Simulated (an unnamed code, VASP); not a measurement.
## Li3Be4P in VASP and in the unnamed code

```
Li Be P
1.0
     4.28181    0.00000    0.00000
    -2.14091    3.70816    0.00000
     0.00000    0.00000    6.16741
Li Be P
3 4 1
Direct
  0.50000 0.00000 0.50000
  0.00000 0.50000 0.50000
  0.50000 0.50000 0.50000
  0.33333 0.66667 0.75207
  0.66667 0.33333 0.75207
  0.66667 0.33333 0.24793
  0.33333 0.66667 0.24793
  0.00000 0.00000 0.50000
```

Alike in both runs: task relaxation of cell and atoms; functional PBE; k mesh 6 × 6 × 4; occupations gaussian, width 0.1 eV; no spin polarisation.

|  | VASP | unnamed code |
| --- | --- | --- |
| version | VASP 6.6.1 | unnamed code |
| potentials or method | VASP PAW PBE potentials, release 64 (Li_sv, Be, P), cutoff 600 eV | scalar-relativistic, plane waves, PAW |
| valence electrons in the cell | 22 | 22 |

|  | VASP | unnamed code | unnamed code less VASP |
| --- | --- | --- | --- |
| gap on the k mesh at the Fermi level, each at its own relaxed structure (eV) | none | none | - |
| relaxed volume (Å³/atom) | 14.72 | 14.69 | -0.029 |
| relaxed length of the cell vector where the two differ most in proportion (Å) | 4.594 | 4.585 | -0.0084 |

A gap of «none» marks a metal or a gap that the smearing closes.

Noted on VASP's run: the cutoff is under 1.25 times that of the potentials, so the pressure is a little rough; the volume moved by over 15 %.

Time and hardware:

|  | VASP | unnamed code |
| --- | --- | --- |
| wall time | not given | 23 s |
| run on | 1 core | 1 thread |
| processor | Intel Xeon 6975P-C (Granite Rapids) | Arm Neoverse V1 |
| launch command | `mpirun -np 1 vasp_std > vasp.out` | `dft run input.yaml --threads 1 --pin off --max-ram 2048MiB --backend cpu --events-out ev --progress --plain --runs-dir out` |

Each time is that of a single run on a shared host, so it is rough. The unnamed code's time covers its whole relaxation, of 7 steps. The unnamed code was a development build. These times show the scale of the cost.
